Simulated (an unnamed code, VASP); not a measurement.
Two plane-wave programs on NiSeO

File POSCAR:

```
NiSeO
1.0
    3.1420631310      0.0000000000      0.0000000000
   -1.5710315655      2.7211064917      0.0000000000
    0.0000000000      0.0000000000     28.9177926664
Ni O Se
1 1 1
Direct
    0.0000000000      0.0000000000      0.3173697276
    0.3333333333      0.6666666667      0.3465547838
    0.6666666667      0.3333333333      0.2697567108
```

Contents of INCAR.step1:

```
  PREC = Accurate
  ENCUT = 520
  ISMEAR = -1
  SIGMA = 0.02
  LREAL = F
  LASPH = T
  NELM = 80
  LDIPOL = T
  IDIPOL = 3
  DIPOL = 0.5 0.5 0.311
  NBANDS = 18
  GGA = PE
  ALGO = Normal
  EDIFF = 1E-4
  LWAVE = T
  LCHARG = F
```

File INCAR.step2:

```
  PREC = Accurate
  ENCUT = 520
  EDIFF = 1E-7
  ISMEAR = -1
  SIGMA = 0.02
  LREAL = F
  LASPH = T
  NELM = 80
  ALGO = Normal
  ISIF = 2
  LWAVE = F
  LCHARG = T
  LDIPOL = T
  IDIPOL = 3
  DIPOL = 0.5 0.5 0.311
  METAGGA = R2SCAN
  LMIXTAU = T
  LELF = T
  LVHAR = T
  LVACPOTAV = T
  NBANDS = 18
  ISTART = 1
```

Contents of KPOINTS:

```
regular mesh
0
Gamma
  12 12 1
```

Input for the unnamed code:

```yaml
crystal:
  lattice:
    - [3.142063131, 0.0, 0.0]
    - [-1.5710315655, 2.7211064917, 0.0]
    - [0.0, 0.0, 28.9177926664]
  atoms:
    - { symbol: Ni, position: [0.0, 0.0, 0.3173697276] }
    - { symbol: O, position: [0.3333333333, 0.6666666667, 0.3465547838] }
    - { symbol: Se, position: [0.6666666667, 0.3333333333, 0.2697567108] }
  periodic: [true, true, false]
kpoints:
  mp_grid: { grid: [12, 12, 1] }
  band_path:
    path:
      - [0.0, 0.0, 0.0]
      - [0.5, 0.0, 0.0]
      - [0.3333333333, 0.3333333333, 0.0]
      - [0.1333333333, 0.1333333333, 0.0]
      - [0.0, 0.25, 0.0]
    npoints: 1
hamiltonian:
  xc: r2scan
scf:
  occupations: { method: fermi_dirac, width: 0.02 }
  n_extra_bands: 4
output:
  forces: true
  stress: true
  eigenvalues: true
```

Alike in both runs: task single point; functional r2SCAN; k mesh 12 × 12 × 1; occupations fermi-dirac, width 0.02 eV; no spin polarisation.

|  | VASP | unnamed code |
| --- | --- | --- |
| version | VASP 6.6.1 | unnamed code |
| potentials or method | VASP PAW PBE potentials, release 64 (Ni, O, Se) | plane waves, PAW |
| plane-wave cutoff (eV) | 520 | 500 |
| valence electrons in the cell | 22 | 40 |

|  | VASP | unnamed code | unnamed code less VASP |
| --- | --- | --- | --- |
| rms of the force components (eV/Å) | 0.032 | 0.002 | -0.0301 |

VASP's potentials were made for PBE, not for r2SCAN. Atom by atom the forces differ by 0.030 eV/Å (rms over components). VASP's potentials hold 22 valence electrons a cell and the unnamed code's 40, so a difference there can come from the potentials and not from the codes.

Time and hardware:

|  | unnamed code | VASP |
| --- | --- | --- |
| wall time | 16 s | not given |
| run on | 2 threads | 1 core |
| processor | Arm Neoverse V2 | Intel Xeon Platinum 8259CL (Skylake/Cascade Lake) |
| launch command | `dft run input.yaml --threads 2 --pin off --max-ram 2764MiB --backend cpu --events-out ev --progress --plain --runs-dir out` | `mpirun -np 1 vasp_std > vasp.out` |

Each time is that of a single run on a host shared with other jobs, which can slow it. A time includes anything else that the run computed. The unnamed code was a development build. These times show the scale of the cost.
